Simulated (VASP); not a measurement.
Crystal: CoO.

```
Co O
1.0
     3.01440    0.00000    0.00000
     1.50720    2.61054    0.00000
     1.50720    0.87018    2.46124
Co O
1 1
Direct
  0.00000 0.00000 0.00000
  0.50000 0.50000 0.50000
```

Base run:

| Quantity | Value |
| --- | --- |
| Program | VASP 6.6.1 |
| Functional | PBEsol |
| Potentials or basis | VASP PAW PBE potentials, release 64 (Co, O) |
| Cutoff | 600 eV |
| k mesh | 9 × 9 × 9 |
| Occupations | fermi-dirac, width 0.1 eV |
| Spin | collinear spin, ferromagnetic start |
| Starting moments | [2.4, 0.23] μB |
| Fixed moment | 2.5 μB |

Its results: pressure -15.2 GPa; site moments Co +2.26; O +0.20 μB.

The run is repeated on the same cell with these changes: fixed moment from 2.5 μB to 1 μB; moments at the start from [2.4, 0.23] to [1.03, 0.01]. What comes out?

Pressure -25.7 GPa; site moments Co +0.98; O +0.01 μB.

Caveats: the cell stands under tension; the PAW data sets were made with another functional, which shifts forces and pressure a little; the total moment is fixed, so each spin has its own Fermi level and the state may be an excited one; a cell with one magnetic atom can't hold antiferromagnetic order, which such compounds often take.

Timing: of two timed runs behind this (PBEsol single point; inputs of 2 atoms), the shorter needed 10 s of wall time and the longer 21 s, on one MPI rank of Intel Xeon 8481C. Launch command: `mpirun -np 1 vasp_std > vasp.out`. The hosts were shared with other jobs, which can slow a run.
